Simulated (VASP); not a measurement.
A run of VASP 6.6.1 is set up as follows.

File INCAR:

```
SYSTEM = NdAl2S
ALGO = Normal ; EDIFF = 1E-7
EDIFFG = -0.04 ; ENCUT = 500
GGA = PE ; GGA_COMPAT = .False.
IBRION = 2 ; ISIF = 3
ISMEAR = 0 ; LASPH = .True.
LCHARG = .False. ; LMAXMIX = 6
LREAL = .False. ; LWAVE = .False.
NELM = 200 ; NELMIN = 4
NSW = 90 ; PREC = Accurate
SIGMA = 0.1
```

Contents of KPOINTS:

```
k-points
0
Gamma
  4 4 4
  0 0 0
```

File POSCAR:

```
NdAl2S
1.0
    4.7235952400      0.0000000000      0.0000000000
    0.0000000000      4.7235952400      0.0000000000
    0.0000000000      0.0000000000      3.8337749700
Nd Al S
1 2 1
Direct
    0.0000000000      0.0000000000      0.6678819800
    0.5000000000      0.0000000000      0.6925324300
    0.0000000000      0.5000000000      0.6925324300
    0.5000000000      0.5000000000      0.9949246600
```

Potentials or basis: VASP PAW PBE potentials, release 64 (Nd_3, Al, S), 4f in core.

Run with:

```bash
$ cat potpaw_PBE.64/Nd_3/POTCAR potpaw_PBE.64/Al/POTCAR potpaw_PBE.64/S/POTCAR > POTCAR
$ mpirun -np 1 vasp_std > vasp.out
```

**Question.** Predict the band gap on the k mesh.

**Answer.** Zero (an odd number of electrons rules out a gap without spin polarisation).

**Question.** Estimate the space group after relaxing (to 0.1 Å).

**Answer.** P4/mmm (No. 123).

Forces in eV/Å, atoms in the order of the input:
```
Nd   0.000  0.000  0.017
Al   0.000  0.000 -0.014
Al   0.000  0.000 -0.014
S    0.000  0.000  0.011
```

Caveat: the k points lie up to 0.39 Å⁻¹ apart in the final cell, too coarse for converged energies and pressures of a metal; a cell axis changed by over 15 % at a fixed basis, so the end point is rough; spin-orbit coupling is left out, which moves the levels of the heavy elements; the 4f electrons are frozen in the core, so they carry no moment and show no levels; the run has no spin polarisation. With open d or f shells a metallic result of PBE can be an artefact of self-interaction; +U or a hybrid may open a gap.

The PBE cell relaxation behind this (4 atoms in its input) needed 6.9 min (wall time) on one MPI rank of Intel Xeon 6975P-C (Granite Rapids). The host was shared, so the time is rough.
